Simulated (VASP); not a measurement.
A run of VASP 6.6.1:

Contents of INCAR:

```
PREC = Accurate ; ENCUT = 500
EDIFF = 1E-6 ; ISMEAR = 0
SIGMA = 0.1 ; LREAL = F
LASPH = T ; NELM = 120
ALGO = Normal ; ISIF = 2
LWAVE = F ; LCHARG = F
GGA = PE ; IVDW = 12
NBANDS = 14 ; GGA_COMPAT = F
```

File KPOINTS:

```
Automatic mesh
0
Gamma
  20 20 20
```

Contents of POSCAR:

```
Rh
1.0
   -1.5196805783      1.5196805783      1.5196805783
    1.5196805783     -1.5196805783      1.5196805783
    1.5196805783      1.5196805783     -1.5196805783
Rh
1
Direct
    0.0000000000      0.0000000000      0.0000000000
```

Potentials or basis: VASP PAW PBE potentials, release 64 (Rh_pv).

Run with:

```console
$ cat potpaw_PBE.64/Rh_pv/POTCAR > POTCAR
$ mpirun -np 1 vasp_std > vasp.out
```

Hardware: 1 thread of Intel Xeon 8481C, with other jobs on the host.

Question: Estimate the wall time of this run.

Answer: It took 37 s on 1 thread of Intel Xeon 8481C, with other jobs on the host, peak memory 0.17 GiB. Counts: scf iterations 11, k points 256.
